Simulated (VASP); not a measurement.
## Si8O15 (a cell with a defect): single point with PBE+D3(BJ)

System: Si8O15 (a cell with a defect).

```
Si O
1.0
    -4.13370   -4.13370    0.00000
     4.13370   -4.13370    0.00000
     0.00000    0.00000    5.30340
Si O
8 15
Direct
  0.50016 0.49888 0.99443
  0.00017 0.43858 0.25008
  0.50016 0.49887 0.50595
  0.00016 0.50953 0.75014
  0.00017 0.02639 0.99543
  0.50017 0.99620 0.25024
  0.00017 0.02627 0.50512
  0.50016 0.99827 0.75024
  0.20712 0.50313 0.97924
  0.00012 0.88939 0.25026
  0.79321 0.50318 0.97926
  0.20713 0.50312 0.52108
  0.00013 0.20518 0.75019
  0.79320 0.50317 0.52107
  0.00018 0.81458 0.75028
  0.69140 0.99906 0.99679
  0.50014 0.69307 0.25019
  0.30891 0.99908 0.99680
  0.50018 0.30312 0.25020
  0.69140 0.99904 0.50370
  0.50015 0.69951 0.75020
  0.30891 0.99907 0.50370
  0.50019 0.29691 0.75020
```

- Program: VASP 6.6.1
- Task: single point
- Functional: PBE
- Dispersion: D3(BJ)
- Potentials or basis: VASP PAW PBE potentials, release 64 (Si, O)
- Cutoff: 520 eV
- k mesh: 2 × 2 × 2
- Occupations: fermi-dirac, width 0.05 eV
- Spin: no spin polarisation
- Dipole correction: no
- Charge: -2
- Further INCAR settings: ALGO = Normal; EDIFF = 1e-06; NBANDS = 78; NELECT = 124.0

```
Largest force              : 5.184 eV/Å
Dispersion energy per atom : -0.245 eV
```

Forces on the atoms (eV/Å):
```
Si   0.124 -0.125  0.184
Si  -2.128  2.129  0.001
Si   0.125 -0.125 -0.183
Si   0.458 -0.458 -0.001
Si   1.109 -1.107  0.858
Si   0.004 -0.003  0.000
Si   1.109 -1.107 -0.854
Si   0.068 -0.067  0.000
O    0.348 -0.125  0.338
O   -3.667  3.664 -0.006
O    0.125 -0.347  0.337
O    0.348 -0.128 -0.333
O    0.466 -0.467 -0.001
O    0.128 -0.348 -0.333
O    0.533 -0.533 -0.004
O    0.176 -0.049  0.163
O    0.031 -0.032  0.000
O    0.048 -0.177  0.163
O    0.161 -0.161  0.001
O    0.177 -0.050 -0.166
O    0.068 -0.069  0.001
O    0.049 -0.177 -0.166
O    0.138 -0.138  0.000
```

Levels at points of the mesh, in eV from the Fermi level:
| k point | band 60 | band 61 | band 62 | band 63 | band 64 | band 65 |
| --- | --- | --- | --- | --- | --- | --- |
| (0.00, 0.00, 0.00) | -5.88 | -5.02 | -0.07 | 0.50 | 0.66 | 1.11 |
| (0.50, 0.00, 0.00) | -6.64 | -4.51 | 0.02 | 0.81 | 0.83 | 1.29 |
| (0.00, 0.50, 0.00) | -6.33 | -4.76 | -0.87 | 0.43 | 1.27 | 1.76 |
| (0.50, 0.50, 0.00) | -6.74 | -4.63 | -0.67 | 0.90 | 1.23 | 2.06 |
| (0.00, 0.00, 0.50) | -6.45 | -4.14 | -1.21 | 0.75 | 2.04 | 2.10 |
| (0.50, 0.00, 0.50) | -6.69 | -4.27 | -0.75 | 0.85 | 1.79 | 2.20 |
| (0.00, 0.50, 0.50) | -6.42 | -4.23 | -1.17 | 0.04 | 2.29 | 2.42 |
| (0.50, 0.50, 0.50) | -6.92 | -4.18 | -0.88 | 0.00 | 1.62 | 3.39 |

Run time: 3.4 min on 1 thread of Intel Xeon 8481C (shared host), peak memory 0.32 GiB.

Caveat: the k points lie up to 0.59 Å⁻¹ apart; the cell carries a net charge on a neutralising background, which shifts energy and pressure; the cell is charged against a uniform background, so pressure and absolute levels hang on convention.
